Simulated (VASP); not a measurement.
GaN: single point with PBE+D3(BJ)

GaN, a slab with vacuum:

```
Ga N
1.0
     3.20607    0.00000    0.00000
    -1.60304    2.77654    0.00000
     0.00000    0.00000   18.20000
Ga N
1 1
Direct
  0.33333 0.66667 0.39605
  0.66667 0.33333 0.39563
```

```
Program                : VASP 6.6.1
Task                   : single point
Functional             : PBE
Dispersion             : D3(BJ)
Potentials or basis    : VASP PAW PBE potentials, release 64 (Ga_d, N)
Cutoff                 : 520 eV
k mesh                 : 12 × 12 × 1
Occupations            : gaussian, width 0.04 eV
Spin                   : no spin polarisation
Dipole correction      : yes
Further INCAR settings : ALGO = Normal; EDIFF = 1e-06; NBANDS = 16; NELMDL = -8
```

- Largest force: 0.027 eV/Å
- Band gap on the k mesh: 2.19 eV (least direct gap 2.49 eV)
- Dispersion energy per atom: -0.089 eV

Forces on the atoms (eV/Å):
```
Ga   0.000  0.000 -0.027
N    0.000  0.000  0.027
```

Levels at points of the mesh, in eV from the valence-band top:
| k point | band 5 | band 6 | band 7 | band 8 | band 9 | band 10 | band 11 | band 12 | band 13 | band 14 |
| --- | --- | --- | --- | --- | --- | --- | --- | --- | --- | --- |
| (0.00, 0.00, 0.00) | -13.11 | -12.44 | -2.59 | -0.30 | -0.30 | 2.19 | 4.79 | 5.10 | 5.84 | 6.34 |
| (0.50, 0.00, 0.00) | -13.04 | -11.27 | -6.09 | -2.09 | -0.34 | 4.76 | 5.27 | 8.27 | 9.25 | 9.50 |

Run time: 64 s on 1 thread of Intel(R) Xeon(R) Processor (Emerald Rapids), with other jobs on the host, peak memory 0.28 GiB.
